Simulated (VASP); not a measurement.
# ZrTa3 (P6_3/mmc) in VASP: single point with PBE

Aim: the single point of ZrTa3 with PBE.

Everything below comes from runs of VASP 6.6.1. Logs are shortened: lines on timing, memory, paths and dates and some standing lists are left out, and cuts for length are marked.

**1. The cell of the first run**

Symmetry: P6_3/mmc, No. 194, hexagonal system. The conventional cell has a = 4.837 Å, b = 4.837 Å, c = 8.137 Å, α = 90.00°, β = 90.00°, γ = 120.00°. Zr (site symmetry -6m2) has 11 Ta at 2.73 to 3.09 Å within 3.6 Å. Ta (site symmetry -6m2) has 3 Zr at 2.79 Å and 6 Ta at 3.09 Å within 3.7 Å. Ta (site symmetry 3m) has 7 Ta at 2.67 to 3.12 Å and 4 Zr at 2.73 to 3.09 Å within 3.5 Å.

**2. Single point, PBE**

The input, INCAR:

```
PREC = Accurate ; ENCUT = 500
EDIFF = 1E-6 ; ISMEAR = 0
SIGMA = 0.1 ; LREAL = False
LASPH = True ; NELM = 120
ALGO = Normal ; ISIF = 2
LWAVE = False ; LCHARG = True
GGA = PE ; LELF = True
LVHAR = True ; NBANDS = 55
GGA_COMPAT = False
```

The input, KPOINTS:

```
regular mesh
0
Gamma
  12 12 6
```

The input, POSCAR:

```
ZrTa3
1.0
    4.8367463125      0.0000000000      0.0000000000
   -2.4183731562      4.1887451783      0.0000000000
    0.0000000000      0.0000000000      8.1366780343
Zr Ta
2 6
Direct
    0.3333333333      0.6666666667      0.2500000000
    0.6666666667      0.3333333333      0.7500000000
    0.0000000000      0.0000000000      0.2500000000
    0.0000000000      0.0000000000      0.7500000000
    0.3333333333      0.6666666667      0.5860147385
    0.6666666667      0.3333333333      0.0860147385
    0.3333333333      0.6666666667      0.9139852615
    0.6666666667      0.3333333333      0.4139852615
```

Potentials or basis: VASP PAW PBE potentials, release 64 (Zr_sv, Ta_pv).

Launch:

```console
> cat potpaw_PBE.64/Zr_sv/POTCAR potpaw_PBE.64/Ta_pv/POTCAR > POTCAR
> mpirun -np 1 vasp_std > vasp.out
```

OUTCAR:

```text
PREC = Accurate
   ENCUT = 500
   EDIFF = 1E-6
   ISMEAR = 0
   LREAL = False
   LASPH = True
   NELM = 120
   ISIF = 2
   GGA = PE

 ion  position               nearest neighbor table
   1  0.333  0.667  0.250-   5 2.73   7 2.73   3 2.79   3 2.79   3 2.79   6 3.09   8 3.09   6 3.09
                             8 3.09   8 3.09   6 3.09
   2  0.667  0.333  0.750-   6 2.73   8 2.73   4 2.79   4 2.79   4 2.79   7 3.09   5 3.09   7 3.09
                             5 3.09   5 3.09   7 3.09
   3  0.000  0.000  0.250-   1 2.79   1 2.79   1 2.79   8 3.09   6 3.09   8 3.09   6 3.09   8 3.09
                             6 3.09
   4  0.000  0.000  0.750-   2 2.79   2 2.79   2 2.79   7 3.09   5 3.09   5 3.09   7 3.09   5 3.09
                             7 3.09
   5  0.333  0.667  0.586-   7 2.67   1 2.73   4 3.09   2 3.09   2 3.09   4 3.09   4 3.09   2 3.09
                             8 3.12   8 3.12   8 3.12
   6  0.667  0.333  0.086-   8 2.67   2 2.73   3 3.09   1 3.09   1 3.09   3 3.09   3 3.09   1 3.09
                             7 3.12   7 3.12   7 3.12
   7  0.333  0.667  0.914-   5 2.67   1 2.73   4 3.09   2 3.09   2 3.09   4 3.09   4 3.09   2 3.09
                             6 3.12   6 3.12   6 3.12
   8  0.667  0.333  0.414-   6 2.67   2 2.73   3 3.09   1 3.09   1 3.09   3 3.09   3 3.09   1 3.09
                             5 3.12   5 3.12   5 3.12

  LATTYP: Found a hexagonal cell.
 ALAT       =     4.8367463125
 C/A-ratio  =     1.6822627255

  Lattice vectors:

 A1 = (   4.8367463125,   0.0000000000,   0.0000000000)
 A2 = (  -2.4183731562,   4.1887451783,   0.0000000000)
 A3 = (   0.0000000000,   0.0000000000,   8.1366780343)

Analysis of symmetry for initial positions (statically):
=====================================================================
 Subroutine PRICEL returns:
 Original cell was already a primitive cell.

 Routine SETGRP: Setting up the symmetry group for a
 hexagonal supercell.

 Subroutine GETGRP returns: Found 24 space group operations
 (whereof 12 operations were pure point group operations)
 out of a pool of 24 trial point group operations.

The static configuration has the point symmetry D_3d.
 The point group associated with its full space group is D_6h.

Analysis of symmetry for dynamics (positions and initial velocities):
=====================================================================
 Subroutine PRICEL returns:
 Original cell was already a primitive cell.

 Routine SETGRP: Setting up the symmetry group for a
 hexagonal supercell.

 Subroutine GETGRP returns: Found 24 space group operations
 (whereof 12 operations were pure point group operations)
 out of a pool of 24 trial point group operations.

The dynamic configuration has the point symmetry D_3d.
 The point group associated with its full space group is D_6h.

 Subroutine INISYM returns: Found 24 space group operations
 (whereof 12 operations are pure point group operations),
 and found     1 'primitive' translations

----------------------------------------------------------------------------------------

                                     Primitive cell

  volume of cell :     164.8483

  direct lattice vectors                    reciprocal lattice vectors
     4.836746312  0.000000000  0.000000000     0.206750558  0.119367490  0.000000000
    -2.418373156  4.188745178  0.000000000     0.000000000  0.238734981  0.000000000
     0.000000000  0.000000000  8.136678034     0.000000000  0.000000000  0.122900279

  length of vectors
     4.836746312  4.836746312  8.136678034     0.238734981  0.238734981  0.122900279

  position of ions in fractional coordinates (direct lattice)
     0.333333333  0.666666667  0.250000000
     0.666666667  0.333333333  0.750000000
     0.000000000  0.000000000  0.250000000
     0.000000000  0.000000000  0.750000000
     0.333333333  0.666666667  0.586014738
     0.666666667  0.333333333  0.086014738
     0.333333333  0.666666667  0.913985262
     0.666666667  0.333333333  0.413985262

  ion indices of the primitive-cell ions
   primitive index   ion index
                 1           1
                 2           2
                 3           3
                 4           4
                 5           5
                 6           6
                 7           7
                 8           8

----------------------------------------------------------------------------------------

 KPOINTS: regular mesh

Automatic generation of k-mesh.
 Grid dimensions read from file:
 generate k-points for:   12   12    6

 Generating k-lattice:

  Cartesian coordinates                     Fractional coordinates (reciprocal lattice)
     0.017229213  0.009947291  0.000000000     0.083333333  0.000000000  0.000000000
     0.000000000  0.019894582  0.000000000     0.000000000  0.083333333  0.000000000
     0.000000000  0.000000000  0.020483380     0.000000000  0.000000000  0.166666667

  Length of vectors
     0.019894582  0.019894582  0.020483380

  Shift w.r.t. Gamma in fractional coordinates (k-lattice)
     0.000000000  0.000000000  0.000000000

 Subroutine IBZKPT returns following result:
 ===========================================

 Found     76 irreducible k-points:

 Following reciprocal coordinates:
            Coordinates               Weight
  0.000000  0.000000  0.000000      1.000000
  0.083333  0.000000  0.000000      6.000000
  0.166667  0.000000  0.000000      6.000000
  0.250000  0.000000  0.000000      6.000000
  0.333333  0.000000  0.000000      6.000000
  0.416667 -0.000000  0.000000      6.000000
[... 16 lines left out ...]
  0.250000  0.000000  0.166667     12.000000
  0.333333  0.000000  0.166667     12.000000
 [... further k-points ...]
   k-points           NKPTS =     76   k-points in BZ     NKDIM =     76   number of bands    NBANDS=     55
   number of dos      NEDOS =    301   number of ions     NIONS =      8
   total plane-waves  NPLWV =  77760
   dimension x,y,z NGX =    36 NGY =   36 NGZ =   60
   dimension x,y,z NGXF=    72 NGYF=   72 NGZF=  120
   ions per type =               2   6
   NGX,Y,Z   is equivalent  to a cutoff of  12.37, 12.37, 12.26 a.u.
   NGXF,Y,Z  is equivalent  to a cutoff of  24.75, 24.75, 24.52 a.u.
 SYSTEM =  unknown system
   PREC   = accura    normal or accurate (medium, high low for compatibility)
   ISTART =      0    job   : 0-new  1-cont  2-samecut
   ICHARG =      2    charge: 1-file 2-atom 10-const
   ISPIN  =      1    spin polarized calculation?
   LNONCOLLINEAR =      F non collinear calculations
   LSORBIT =      F    spin-orbit coupling
   LASPH  =      T    aspherical Exc in radial PAW
   ENCUT  =  500.0 eV  36.75 Ry    6.06 a.u.   8.82  8.82 14.84*2*pi/ulx,y,z
   NELM   =    120;   NELMIN=  2; NELMDL= -5     # of ELM steps
   EDIFF  = 0.1E-05   stopping-criterion for ELM
   LREAL  =      F    real-space projection
   EDIFFG = 0.1E-04   stopping-criterion for IOM
   NSW    =      0    number of steps for IOM
   IBRION =     -1    ionic relax: 0-MD 1-quasi-New 2-CG
   NFREE  =      0    steps in history (QN), initial steepest desc. (CG)
   ISIF   =      2    stress and relaxation
   ISYM   =      2    0-nonsym 1-usesym 2-fastsym
   POTIM  = 0.5000    time-step for ionic-motion
   TEBEG  =    0.0;   TEEND  =   0.0 temperature during run
   PSTRESS=    0.0 pullay stress
   NELECT =      90.0000    total number of electrons
   NUPDOWN=      -1.0000    fix difference up-down
   EMIN   =  10.00;   EMAX   =-10.00  energy-range for DOS
   EFERMI =   0.00;   METHOD = LEGACY
   ISMEAR =     0;   SIGMA  =   0.10  broadening in eV -4-tet -1-fermi 0-gaus
   EFERMI_NEDOS =   21; number of points for ismear=-14 and -15
   IALGO  =     38    algorithm
   IMIX   =      4    mixing-type and parameters
     AMIX     =   0.40;   BMIX     =  1.00
     AMIX_MAG =   1.60;   BMIX_MAG =  1.00
  volume/ion in A,a.u.               =      20.61       139.06
  Fermi-wavevector in a.u.,A,eV,Ry     =   1.338015  2.528481 24.358282  1.790283
  Thomas-Fermi vector in A             =   2.466518
   LORBIT       =      0    0 simple, 1 ext, 2 COOP (PROOUT), +10 PAW based schemes
   GGA     = PE    functional components
   LHFCALC =     F    Hartree Fock is set to
   AEXX    =    0.0000 exact exchange contribution
   IVDW    =     0    specifies the selected vdW correction
   LEPSILON=     F    determine dielectric tensor
   LRPA    =     F    only Hartree local field effects (RPA)
 non-spin polarized calculation
 Gauss-broadening in eV      SIGMA  =   0.10
  energy-cutoff  :      500.00
  volume of cell :      164.85
 maximum number of plane-waves:      4216
 NGX is ok and might be reduce to    36
   NGX = 17   NGY = 17   NGZ = 29

 number of electron      90.0000014 magnetization

 Free energy of the ion-electron system (eV)
  ---------------------------------------------------
  ext. energy  EPLUGINS =         0.00000000
  ---------------------------------------------------
  free energy    TOTEN  =       -83.05523631 eV

  energy without entropy =      -83.01506508  energy(sigma->0) =      -83.03515070

 E-fermi :   6.0243     XC(G=0): -11.7855

 val. band max:        6.0214544886   @ k =   0.1667   0.0000   0.0000
 cond. band min:       6.0277291553   @ k =   0.2500   0.1667   0.1667
 fundamental gap:      0.0062746667
 Fermi energy:         6.0243118228

 k-point     1 :       0.0000    0.0000    0.0000
  band No.  band energies     occupation
      1     -41.7490      2.00000
      2     -41.7468      2.00000
      3     -28.5854      2.00000
      4     -28.5728      2.00000
      5     -28.5293      2.00000
      6     -28.5293      2.00000
[... 47 lines left out ...]
     54       8.3669      0.00000
     55       8.4902      0.00000

 k-point     2 :       0.0833    0.0000    0.0000
  band No.  band energies     occupation
      1     -41.7492      2.00000
      2     -41.7469      2.00000
      3     -28.5867      2.00000
      4     -28.5738      2.00000
      5     -28.5355      2.00000
      6     -28.5344      2.00000
[... 1268 lines left out ...]
 k-point    24 :       0.3333    0.0000    0.1667
  band No.  band energies     occupation
      1     -41.7502      2.00000
      2     -41.7491      2.00000
      3     -28.6013      2.00000
      4     -28.5854      2.00000
      5     -28.5657      2.00000
      6     -28.5630      2.00000
[... 47 lines left out ...]
     54       8.0744      0.00000
     55       8.2453      0.00000

 [... further k-points ...]

------------------------ aborting loop because EDIFF is reached ----------------------------------------

  FORCE on cell =-STRESS in cart. coord.  units (eV):
  Direction    XX          YY          ZZ          XY          YZ          ZX
  --------------------------------------------------------------------------------------
  -------------------------------------------------------------------------------------
  Total        0.0092890      0.0092890      0.1041641      0.0000000      0.0000000      0.0000000
  in kB        0.0902810      0.0902810      1.0123815      0.0000000      0.0000000      0.0000000
  external PRESSURE =       0.3976478 kB  Pullay stress =       0.0000000 kB

 VOLUME and BASIS-vectors are now :
 -----------------------------------------------------------------------------
  energy-cutoff  :      500.00
  volume of cell :      164.85
      direct lattice vectors                 reciprocal lattice vectors
     4.836746312  0.000000000  0.000000000     0.206750558  0.119367490  0.000000000
    -2.418373156  4.188745178  0.000000000     0.000000000  0.238734981  0.000000000
     0.000000000  0.000000000  8.136678034     0.000000000  0.000000000  0.122900279

 POSITION                                       TOTAL-FORCE (eV/Angst)
 -----------------------------------------------------------------------------------
     -0.00000      2.79250      2.03417        -0.000000      0.000000      0.000000
      2.41837      1.39625      6.10251         0.000000     -0.000000      0.000000
      0.00000      0.00000      2.03417         0.000000      0.000000     -0.000000
      0.00000      0.00000      6.10251        -0.000000      0.000000     -0.000000
     -0.00000      2.79250      4.76821        -0.000000      0.000000      0.005019
      2.41837      1.39625      0.69987         0.000000      0.000000      0.005019
     -0.00000      2.79250      7.43680         0.000000     -0.000000     -0.005019
      2.41837      1.39625      3.36846         0.000000     -0.000000     -0.005019
 -----------------------------------------------------------------------------------
    total drift:                               -0.000000      0.000000      0.000000

  FREE ENERGIE OF THE ION-ELECTRON SYSTEM (eV)
  ---------------------------------------------------
  free  energy   TOTEN  =       -83.0552363126 eV

  energy  without entropy=      -83.0150650785  energy(sigma->0) =      -83.03515070
```

It took 19 min on 1 thread of Intel Xeon 8259CL, shared host; peak memory 0.6 GiB.

What came out:

```yaml
Free_energy: -83.0552 eV
Pressure: 0.0 GPa
Largest_force: 0.005 eV/Å
Band_gap_on_the_k_mesh: zero (bands 45 and 46 overlap by 0.96 eV)
```

Forces in eV/Å, atoms in the order of the input:
```
Zr   0.000  0.000  0.000
Zr   0.000  0.000  0.000
Ta   0.000  0.000  0.000
Ta   0.000  0.000  0.000
Ta   0.000  0.000  0.005
Ta   0.000  0.000  0.005
Ta   0.000  0.000 -0.005
Ta   0.000  0.000 -0.005
```

Caveat: spin-orbit coupling is left out, which moves the levels of the heavy elements.
